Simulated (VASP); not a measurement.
Input of a VASP 6.6.1 run:

Contents of INCAR:

```
SYSTEM = Mg2Ge
  ALGO = Normal
  EDIFF = 1E-8
  ENCUT = 600
  GGA = PS
  GGA_COMPAT = .False.
  IBRION = 6
  ISIF = 3
  ISMEAR = -1
  LASPH = .True.
  LCHARG = .False.
  LREAL = .False.
  LWAVE = .False.
  NBANDS = 16
  NELM = 120
  NFREE = 2
  NSW = 1
  POTIM = 0.015
  PREC = Accurate
  SIGMA = 0.05
```

File KPOINTS:

```
k-points
0
Gamma
  12 12 12
  0 0 0
```

The input POSCAR:

```
Mg2Ge
1.0
    0.0000000000      3.0347072431      3.0347072431
    3.0347072431      0.0000000000      3.0347072431
    3.0347072431      3.0347072431      0.0000000000
Mg Ge
2 1
Direct
    0.2500000000      0.2500000000      0.2500000000
    0.7500000000      0.7500000000      0.7500000000
    0.0000000000      0.0000000000      0.0000000000
```

Potentials or basis: VASP PAW PBE potentials, release 64 (Mg, Ge_d).

Run with:

```console
$ cat potpaw_PBE.64/Mg/POTCAR potpaw_PBE.64/Ge_d/POTCAR > POTCAR
$ mpirun -np 1 vasp_std > vasp.out
```

**Question.** Estimate the elastic constants C11, C12, C44.

**Answer.** 164, 55, 59 GPa.

**Question.** Predict the Voigt bulk modulus.

**Answer.** 91 GPa.

**Question.** Predict the highest phonon frequency at Γ.

**Answer.** 306 cm⁻¹.

Elastic tensor in Voigt notation (GPa, in the Cartesian axes of the cell as first typed):
```
164  55  55   0   0   0
 55 164  55   0   0   0
 55  55 164   0   0   0
  0   0   0  59   0   0
  0   0   0   0  59   0
  0   0   0   0   0  59
```

Note on the elastic constants: the cell is under a pressure of 10.0 GPa, the mean of the first three numbers on OUTCAR's first "in kB" line. By convention, VASP's IBRION = 6 tables give the curvature of the energy in logarithmic strain, while the moduli and stability follow from the slopes of stress against strain. In a stressed cell the two differ by the pressure in the nine constants of the upper-left block (C11, C12, …, C33). So 10.0 GPa was added to those nine, and the others, such as C44, are unchanged. That makes C11 164 GPa in place of 154, and the Voigt bulk modulus 91 GPa in place of 81.

Caveat: the cell is under stress, which shifts elastic constants; the PAW data sets were made with another functional, which shifts forces and pressure a little.

Time and hardware: the PBEsol elastic-constant run behind this (3 atoms in its input) took 76 min of wall time on one MPI rank of AMD EPYC 7R43 (Zen 3). The host was shared with other jobs.
